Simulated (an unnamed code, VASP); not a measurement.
## Two plane-wave programs on WS2

Contents of INCAR:

```
PREC = Accurate ; ENCUT = 400
EDIFF = 1E-6 ; ISMEAR = 0
SIGMA = 0.04 ; LREAL = False
LASPH = True ; NELM = 120
ALGO = Normal ; ISIF = 2
LWAVE = False ; LCHARG = False
LDIPOL = True ; IDIPOL = 3
DIPOL = 0.5 0.5 0.627 ; GGA = PS
NBANDS = 20 ; GGA_COMPAT = False
NELMDL = -8
```

Contents of KPOINTS:

```
Automatic mesh
0
Gamma
  12 12 1
```

Contents of POSCAR:

```
WS2
1.0
    3.1432510682      0.0000000000      0.0000000000
   -1.5716255341      2.7221352755      0.0000000000
    0.0000000000      0.0000000000     24.8600000000
S W
2 1
Direct
    0.3333333333      0.6666666667      0.5636634238
    0.3333333333      0.6666666667      0.6898339259
    0.6666666667      0.3333333333      0.6267740593
```

Input for the unnamed code:

```yaml
crystal:
  lattice:
    - [3.1432510682, 0.0, 0.0]
    - [-1.5716255341, 2.7221352755, 0.0]
    - [0.0, 0.0, 24.86]
  atoms:
    - { symbol: S, position: [0.3333333333, 0.6666666667, 0.5636634238] }
    - { symbol: W, position: [0.6666666667, 0.3333333333, 0.6267740593] }
    - { symbol: S, position: [0.3333333333, 0.6666666667, 0.6898339259] }
basis:
  ecutwfc: 420
kpoints:
  mp_grid: { grid: [12, 12, 1] }
hamiltonian:
  xc: pbesol
  pseudopotentials: { kind: paw, paw: { folder: soft_1 } }
scf:
  occupations: { method: gaussian, width: 0.04 }
  n_extra_bands: 7
  max_iter: 160
output:
  forces: true
  eigenvalues: true
  write_density: true
  write_potential: true
  elf: true
  volumetric_format: npy
efield:
  axis: 3
  dipole_correction: true
```

Alike in both runs: task single point; functional PBEsol; k mesh 12 × 12 × 1; occupations gaussian, width 0.04 eV; no spin polarisation.

|  | VASP | unnamed code |
| --- | --- | --- |
| version | VASP 6.6.1 | unnamed code |
| potentials or method | VASP PAW PBE potentials, release 64 (S, W_sv), cutoff 400 eV | scalar-relativistic, plane waves, PAW |
| valence electrons in the cell | 26 | 26 |

```tsv
	VASP	unnamed code	unnamed code less VASP
gap on the k mesh at the Fermi level (eV)	1.95	1.95	-0.004
least direct gap on the mesh (eV)	1.95	1.95	-0.004
rms of the force components (eV/Å)	0.010	0.010	-0.0003
```

VASP's potentials were made for PBE, not for PBEsol, and the unnamed code warns of the same on its side. The functional is the same, so the differences come from potentials, cutoffs and numerics.

Neither program's run includes spin-orbit coupling.

Time and hardware:

|  | unnamed code | VASP |
| --- | --- | --- |
| wall time | 2.8 s | not given |
| run on | 2 threads | 1 core |
| processor | Intel Xeon 6975P-C (Granite Rapids) | Intel Xeon Platinum 8488C (Sapphire Rapids) |
| launch command | `dft run input.yaml --threads 2 --pin off --max-ram 5120MiB --backend cpu --events-out ev --progress --plain --runs-dir out` | `mpirun -np 1 vasp_std > vasp.out` |

Each run was timed once on a host shared with other jobs, which can slow it. A time includes anything else that the run computed. The unnamed code was a development build.
